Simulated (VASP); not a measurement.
Zr3Si, 4 atoms in the cell. Symmetry: Fm-3m, No. 225, cubic system. Conventional cell: a = 6.535 Å, b = 6.535 Å, c = 6.535 Å, α = 90.00°, β = 90.00°, γ = 90.00°. Zr (site symmetry -43m) has 10 Zr at 2.83 to 3.27 Å and 4 Si at 2.83 Å within 3.7 Å. Zr (site symmetry m-3m) has 8 Zr at 2.83 Å and 6 Si at 3.27 Å within 3.7 Å. Si (site symmetry m-3m) has 14 Zr at 2.83 to 3.27 Å within 3.7 Å. The cell was generated, and may not be a known phase.

```yaml
Program: VASP 6.6.1
Task: single point
Functional: PBE
Potentials_or_basis: VASP PAW PBE potentials, release 64 (Zr_sv, Si)
Cutoff: 500 eV
k_mesh: 4 × 4 × 4
Occupations: gaussian, width 0.1 eV
Spin: no spin polarisation
Dipole_correction: no
Further_INCAR_settings: ALGO = Normal; EDIFF = 1e-06; NBANDS = 28
```

Potentials or basis: VASP PAW PBE potentials, release 64 (Zr_sv, Si).

The run is started by

```bash
$ cat potpaw_PBE.64/Zr_sv/POTCAR potpaw_PBE.64/Si/POTCAR > POTCAR
$ mpirun -np 1 vasp_std > vasp.out
```

Hardware: 1 thread of Intel Xeon 8481C, with other jobs on the host.

Question: How long does it take, and how much memory?

Answer: Run time: 22 s on 1 thread of Intel Xeon 8481C, with other jobs on the host, peak memory 0.2 GiB. Counts: scf iterations 14, k points 8.
